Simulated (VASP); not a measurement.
TePtS: single point with PBEsol

TePtS, a slab with vacuum:

```
Pt S Te
1.0
     3.75944    0.00000    0.00000
    -1.87972    3.25577    0.00000
     0.00000    0.00000   30.10577
Pt S Te
1 1 1
Direct
  0.00000 0.00000 0.30180
  0.33333 0.66667 0.34073
  0.66667 0.33333 0.25430
```

```json
{
 "Program": "VASP 6.6.1",
 "Task": "single point",
 "Functional": "PBEsol",
 "Potentials or basis": "VASP PAW PBE potentials, release 64 (Pt, S, Te)",
 "Cutoff": "520 eV",
 "k mesh": "12 × 12 × 1",
 "Occupations": "fermi-dirac, width 0.02 eV",
 "Spin": "no spin polarisation",
 "Dipole correction": "yes",
 "Further INCAR settings": "ALGO = Normal; EDIFF = 1e-07; NBANDS = 18"
}
```

```yaml
Largest_force: 0.016 eV/Å
Band_gap_on_the_k_mesh: 0.87 eV, indirect (least direct gap 1.34 eV)
```

Forces on the atoms (eV/Å):
```
Pt   0.000  0.000  0.004
S    0.000  0.000 -0.016
Te   0.000  0.000  0.012
```

Levels at points of the mesh, in eV from the valence-band top:
```tsv
k point	band 8	band 9	band 10	band 11	band 12	band 13	band 14	band 15
(0.00, 0.00, 0.00)	-1.74	-0.48	-0.06	-0.06	2.98	2.98	3.95	4.89
(0.50, 0.00, 0.00)	-2.65	-2.30	-2.01	-1.41	2.17	2.56	3.99	5.59
```

Wall time 4.6 min on 1 thread of Intel Xeon 6975P-C, with other jobs on the host, peak memory 0.53 GiB.

Caveat: the PAW data sets were made with another functional, which shifts forces and pressure a little; spin-orbit coupling is left out, which moves the levels of the heavy elements.
